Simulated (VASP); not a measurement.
# ZrInSe3 (R-3c) in VASP: single point with PBE

Aim: the single point of ZrInSe3 with PBE.

Everything below comes from runs of VASP 6.6.1. Logs are shortened: lines on timing, memory, paths and dates and some standing lists are left out, and cuts for length are marked.

## (1) The cell of the first run

The structure is trigonal, space group R-3c (No. 167). Conventional cell: a = 7.298 Å, b = 7.298 Å, c = 18.162 Å, α = 90.00°, β = 90.00°, γ = 120.00°. Within 3.4 Å of Zr (site symmetry 32) lie 3 Se at 2.55 Å. Within 3.7 Å of In (site symmetry -3) lie 6 Se at 2.82 Å. Se (site symmetry 2) has 1 Zr at 2.55 Å and 2 In at 2.82 Å within 3.4 Å.

The cell was generated, and may not be a known phase.

## (2) Single point, PBE

INCAR reads:

```
SYSTEM = ZrInSe3
PREC = Accurate
ENCUT = 500
EDIFF = 1E-6
ISMEAR = 0
SIGMA = 0.15
LREAL = .False.
LASPH = .True.
NELM = 120
ALGO = Normal
ISIF = 2
LWAVE = .False.
LCHARG = .False.
GGA = PE
NBANDS = 54
GGA_COMPAT = .False.
```

KPOINTS reads:

```
Automatic mesh
0
Gamma
  2 2 2
  0 0 0
```

POSCAR reads:

```
ZrInSe3
1.0
    3.6489546771      2.1067249632      6.0538782014
   -3.6489546771      2.1067249632      6.0538782014
    0.0000000000     -4.2134499321      6.0538781994
Zr In Se
2 2 6
Direct
    0.7500000000      0.7500000000      0.7500000000
    0.2500000000      0.2500000000      0.2500000000
    0.0000000000      0.0000000000      0.0000000000
    0.5000000000      0.5000000000      0.5000000000
    0.5991592067      0.9008407933      0.2500000000
    0.9008407933      0.2500000000      0.5991592067
    0.2500000000      0.5991592067      0.9008407933
    0.4008407933      0.0991592067      0.7500000000
    0.0991592067      0.7500000000      0.4008407933
    0.7500000000      0.4008407933      0.0991592067
```

Potentials or basis: VASP PAW PBE potentials, release 64 (Zr_sv, In_d, Se).

The run is started by

```
cat potpaw_PBE.64/Zr_sv/POTCAR potpaw_PBE.64/In_d/POTCAR potpaw_PBE.64/Se/POTCAR > POTCAR
mpirun -np 1 vasp_std > vasp.out
```

OUTCAR:

```text
SYSTEM = ZrInSe3
   PREC = Accurate
   ENCUT = 500
   EDIFF = 1E-6
   ISMEAR = 0
   LREAL = .False.
   LASPH = .True.
   NELM = 120
   ISIF = 2
   GGA = PE

 ion  position               nearest neighbor table
   1  0.750  0.750  0.750-   8 2.55   9 2.55  10 2.55
   2  0.250  0.250  0.250-   5 2.55   6 2.55   7 2.55
   3  0.000  0.000  0.000-   7 2.82  10 2.82   9 2.82   6 2.82   5 2.82   8 2.82
   4  0.500  0.500  0.500-   6 2.82   9 2.82   7 2.82  10 2.82   5 2.82   8 2.82
   5  0.599  0.901  0.250-   2 2.55   3 2.82   4 2.82
   6  0.901  0.250  0.599-   2 2.55   4 2.82   3 2.82
   7  0.250  0.599  0.901-   2 2.55   3 2.82   4 2.82
   8  0.401  0.099  0.750-   1 2.55   3 2.82   4 2.82
   9  0.099  0.750  0.401-   1 2.55   4 2.82   3 2.82
  10  0.750  0.401  0.099-   1 2.55   3 2.82   4 2.82

  LATTYP: Found a trigonal (rhomboedric) cell.
 ALAT       =     7.3758119271
 COS(alpha) =     0.5105061211

  Lattice vectors:

 A1 = (   3.6489546771,   2.1067249632,   6.0538782014)
 A2 = (  -3.6489546771,   2.1067249632,   6.0538782014)
 A3 = (   0.0000000000,  -4.2134499321,   6.0538781994)

Analysis of symmetry for initial positions (statically):
=====================================================================
 Subroutine PRICEL returns:
 Original cell was already a primitive cell.

 Routine SETGRP: Setting up the symmetry group for a
 trigonal (rhombohedral) supercell.

 Subroutine GETGRP returns: Found 12 space group operations
 (whereof  6 operations were pure point group operations)
 out of a pool of 12 trial point group operations.

The static configuration has the point symmetry S_6 .
 The point group associated with its full space group is D_3d.

Analysis of symmetry for dynamics (positions and initial velocities):
=====================================================================
 Subroutine PRICEL returns:
 Original cell was already a primitive cell.

 Routine SETGRP: Setting up the symmetry group for a
 trigonal (rhombohedral) supercell.

 Subroutine GETGRP returns: Found 12 space group operations
 (whereof  6 operations were pure point group operations)
 out of a pool of 12 trial point group operations.

The dynamic configuration has the point symmetry S_6 .
 The point group associated with its full space group is D_3d.

 Subroutine INISYM returns: Found 12 space group operations
 (whereof  6 operations are pure point group operations),
 and found     1 'primitive' translations

----------------------------------------------------------------------------------------

                                     Primitive cell

  volume of cell :     279.2295

  direct lattice vectors                    reciprocal lattice vectors
     3.648954677  2.106724963  6.053878201     0.137025544  0.079111735  0.055061123
    -3.648954677  2.106724963  6.053878201    -0.137025544  0.079111735  0.055061123
     0.000000000 -4.213449932  6.053878199     0.000000000 -0.158223470  0.055061123

  length of vectors
     7.375811927  7.375811927  7.375811927     0.167530277  0.167530277  0.167530277

  position of ions in fractional coordinates (direct lattice)
     0.750000000  0.750000000  0.750000000
     0.250000000  0.250000000  0.250000000
     0.000000000  0.000000000  0.000000000
     0.500000000  0.500000000  0.500000000
     0.599159207  0.900840793  0.250000000
     0.900840793  0.250000000  0.599159207
     0.250000000  0.599159207  0.900840793
     0.400840793  0.099159207  0.750000000
     0.099159207  0.750000000  0.400840793
     0.750000000  0.400840793  0.099159207

  ion indices of the primitive-cell ions
   primitive index   ion index
                 1           1
                 2           2
                 3           3
                 4           4
                 5           5
                 6           6
                 7           7
                 8           8
                 9           9
                10          10

----------------------------------------------------------------------------------------

 KPOINTS: Automatic mesh

Automatic generation of k-mesh.
 Grid dimensions read from file:
 generate k-points for:    2    2    2

 Generating k-lattice:

  Cartesian coordinates                     Fractional coordinates (reciprocal lattice)
     0.068512772  0.039555867  0.027530562     0.500000000 -0.000000000  0.000000000
    -0.068512772  0.039555867  0.027530562    -0.000000000  0.500000000  0.000000000
     0.000000000 -0.079111735  0.027530562     0.000000000  0.000000000  0.500000000

  Length of vectors
     0.083765138  0.083765138  0.083765138

  Shift w.r.t. Gamma in fractional coordinates (k-lattice)
     0.000000000  0.000000000  0.000000000

 Subroutine IBZKPT returns following result:
 ===========================================

 Found      4 irreducible k-points:

 Following reciprocal coordinates:
            Coordinates               Weight
  0.000000  0.000000  0.000000      1.000000
  0.500000  0.000000 -0.000000      3.000000
  0.500000  0.500000 -0.000000      3.000000
  0.500000  0.500000  0.500000      1.000000
   k-points           NKPTS =      4   k-points in BZ     NKDIM =      4   number of bands    NBANDS=     54
   number of dos      NEDOS =    301   number of ions     NIONS =     10
   total plane-waves  NPLWV = 157464
   dimension x,y,z NGX =    54 NGY =   54 NGZ =   54
   dimension x,y,z NGXF=   108 NGYF=  108 NGZF=  108
   ions per type =               2   2   6
   NGX,Y,Z   is equivalent  to a cutoff of  12.17, 12.17, 12.17 a.u.
   NGXF,Y,Z  is equivalent  to a cutoff of  24.34, 24.34, 24.34 a.u.
 SYSTEM =  ZrInSe3
   PREC   = accura    normal or accurate (medium, high low for compatibility)
   ISTART =      0    job   : 0-new  1-cont  2-samecut
   ICHARG =      2    charge: 1-file 2-atom 10-const
   ISPIN  =      1    spin polarized calculation?
   LNONCOLLINEAR =      F non collinear calculations
   LSORBIT =      F    spin-orbit coupling
   LASPH  =      T    aspherical Exc in radial PAW
   ENCUT  =  500.0 eV  36.75 Ry    6.06 a.u.  13.45 13.45 13.45*2*pi/ulx,y,z
   NELM   =    120;   NELMIN=  2; NELMDL= -5     # of ELM steps
   EDIFF  = 0.1E-05   stopping-criterion for ELM
   LREAL  =      F    real-space projection
[... 7 lines left out ...]
   TEBEG  =    0.0;   TEEND  =   0.0 temperature during run
   PSTRESS=    0.0 pullay stress
   NELECT =      86.0000    total number of electrons
   NUPDOWN=      -1.0000    fix difference up-down
   EMIN   =  10.00;   EMAX   =-10.00  energy-range for DOS
   EFERMI =   0.00;   METHOD = LEGACY
   ISMEAR =     0;   SIGMA  =   0.15  broadening in eV -4-tet -1-fermi 0-gaus
   EFERMI_NEDOS =   21; number of points for ismear=-14 and -15
   IALGO  =     38    algorithm
   IMIX   =      4    mixing-type and parameters
     AMIX     =   0.40;   BMIX     =  1.00
     AMIX_MAG =   1.60;   BMIX_MAG =  1.00
  volume/ion in A,a.u.               =      27.92       188.43
  Fermi-wavevector in a.u.,A,eV,Ry     =   1.105573  2.089229 16.630273  1.222291
  Thomas-Fermi vector in A             =   2.242061
   LORBIT       =      0    0 simple, 1 ext, 2 COOP (PROOUT), +10 PAW based schemes
   GGA     = PE    functional components
   LHFCALC =     F    Hartree Fock is set to
   AEXX    =    0.0000 exact exchange contribution
   IVDW    =     0    specifies the selected vdW correction
   LEPSILON=     F    determine dielectric tensor
   LRPA    =     F    only Hartree local field effects (RPA)
 non-spin polarized calculation
 Gauss-broadening in eV      SIGMA  =   0.15
  energy-cutoff  :      500.00
  volume of cell :      279.23
 maximum number of plane-waves:      7104
 NGX is ok and might be reduce to    54
   NGX = 27   NGY = 27   NGZ = 27

 number of electron      86.0000008 magnetization

 Free energy of the ion-electron system (eV)
  ---------------------------------------------------
  ext. energy  EPLUGINS =         0.00000000
  ---------------------------------------------------
  free energy    TOTEN  =       -48.28843036 eV

  energy without entropy =      -48.19816016  energy(sigma->0) =      -48.24329526

 E-fermi :   4.6860     XC(G=0):  -9.2033

 val. band max:        4.6046584655   @ k =   0.5000   0.5000  -0.0000
 cond. band min:       4.7404837182   @ k =   0.5000   0.0000  -0.0000
 fundamental gap:      0.1358252527
 Fermi energy:         4.6859979026

 k-point     1 :       0.0000    0.0000    0.0000
  band No.  band energies     occupation
      1     -45.7265      2.00000
      2     -45.7264      2.00000
      3     -23.8807      2.00000
      4     -23.8789      2.00000
      5     -23.6842      2.00000
      6     -23.6842      2.00000
[... 46 lines left out ...]
     53       7.2302      0.00000
     54       7.2360      0.00000

 k-point     2 :       0.5000    0.0000   -0.0000
  band No.  band energies     occupation
      1     -45.7265      2.00000
      2     -45.7265      2.00000
      3     -23.8798      2.00000
      4     -23.8798      2.00000
      5     -23.6830      2.00000
      6     -23.6830      2.00000
[... 46 lines left out ...]
     53       6.8688      0.00000
     54       6.8688      0.00000

 k-point     3 :       0.5000    0.5000   -0.0000
  band No.  band energies     occupation
      1     -45.7265      2.00000
      2     -45.7265      2.00000
      3     -23.8801      2.00000
      4     -23.8795      2.00000
      5     -23.6846      2.00000
      6     -23.6838      2.00000
[... 46 lines left out ...]
     53       7.4371      0.00000
     54       7.9475      0.00000

 k-point     4 :       0.5000    0.5000    0.5000
  band No.  band energies     occupation
      1     -45.7265      2.00000
      2     -45.7265      2.00000
      3     -23.8798      2.00000
      4     -23.8798      2.00000
      5     -23.6829      2.00000
      6     -23.6829      2.00000
[... 46 lines left out ...]
     53       6.7794      0.00000
     54       6.7794      0.00000

------------------------ aborting loop because EDIFF is reached ----------------------------------------

  FORCE on cell =-STRESS in cart. coord.  units (eV):
  Direction    XX          YY          ZZ          XY          YZ          ZX
  --------------------------------------------------------------------------------------
  -------------------------------------------------------------------------------------
  Total        0.5816353      0.5816353      0.7589218      0.0000000     -0.0000000     -0.0000000
  in kB        3.3373370      3.3373370      4.3545807      0.0000000     -0.0000000     -0.0000000
  external PRESSURE =       3.6764182 kB  Pullay stress =       0.0000000 kB

 VOLUME and BASIS-vectors are now :
 -----------------------------------------------------------------------------
  energy-cutoff  :      500.00
  volume of cell :      279.23
      direct lattice vectors                 reciprocal lattice vectors
     3.648954677  2.106724963  6.053878201     0.137025544  0.079111735  0.055061123
    -3.648954677  2.106724963  6.053878201    -0.137025544  0.079111735  0.055061123
     0.000000000 -4.213449932  6.053878199     0.000000000 -0.158223470  0.055061123

 POSITION                                       TOTAL-FORCE (eV/Angst)
 -----------------------------------------------------------------------------------
      0.00000     -0.00000     13.62123        -0.000000      0.000000     -0.000000
      0.00000     -0.00000      4.54041        -0.000000      0.000000     -0.000000
      0.00000      0.00000      0.00000        -0.000000      0.000000     -0.000000
      0.00000     -0.00000      9.08082        -0.000000      0.000000     -0.000000
     -1.10082      2.10672     10.59429         0.045380      0.000000      0.000000
      2.37489     -0.10002     10.59429        -0.022690     -0.039300     -0.000000
     -1.27407     -2.00670     10.59429        -0.022690      0.039300      0.000000
      1.10082     -2.10672      7.56735        -0.045380      0.000000      0.000000
     -2.37489      0.10002      7.56735         0.022690      0.039300      0.000000
      1.27407      2.00670      7.56735         0.022690     -0.039300     -0.000000
 -----------------------------------------------------------------------------------
    total drift:                                0.000000     -0.000000      0.000000

  FREE ENERGIE OF THE ION-ELECTRON SYSTEM (eV)
  ---------------------------------------------------
  free  energy   TOTEN  =       -48.2884303630 eV

  energy  without entropy=      -48.1981601637  energy(sigma->0) =      -48.24329526
```

It took 2.2 min on 1 thread of Intel Xeon (Emerald Rapids), shared host; peak memory 0.42 GiB.

What came out:

```
Free energy            : -48.2884 eV
Pressure               : 0.4 GPa
Largest force          : 0.045 eV/Å
Band gap on the k mesh : zero (bands 43 and 44 overlap by 0.73 eV)
```

Forces on the atoms (eV/Å):
```
Zr   0.000  0.000  0.000
Zr   0.000  0.000  0.000
In   0.000  0.000  0.000
In   0.000  0.000  0.000
Se   0.045  0.000  0.000
Se  -0.023 -0.039  0.000
Se  -0.023  0.039  0.000
Se  -0.045  0.000  0.000
Se   0.023  0.039  0.000
Se   0.023 -0.039  0.000
```

Levels at points of the mesh, in eV from the Fermi level:
| k point | band 38 | band 39 | band 40 | band 41 | band 42 | band 43 | band 44 | band 45 | band 46 | band 47 |
| --- | --- | --- | --- | --- | --- | --- | --- | --- | --- | --- |
| (0.00, 0.00, 0.00) | -1.83 | -1.83 | -1.43 | -1.43 | -0.80 | -0.68 | 0.23 | 0.27 | 0.49 | 0.49 |
| (0.50, 0.00, 0.00) | -2.36 | -2.03 | -2.03 | -1.26 | -1.26 | 0.05 | 0.05 | 0.39 | 0.39 | 0.99 |
| (0.50, 0.50, 0.00) | -2.30 | -2.06 | -2.04 | -1.74 | -1.09 | -0.17 | -0.08 | 0.37 | 0.57 | 0.61 |
| (0.50, 0.50, 0.50) | -2.81 | -2.33 | -2.33 | -2.33 | -2.33 | 0.65 | 0.65 | 0.98 | 0.98 | 1.02 |

Caveat: the k points lie up to 0.53 Å⁻¹ apart, too coarse for converged energies and pressures of a metal; spin-orbit coupling is left out, which moves the levels of the heavy elements.

The gap in the log of VASP goes by the Fermi energy; the results here count the filled bands.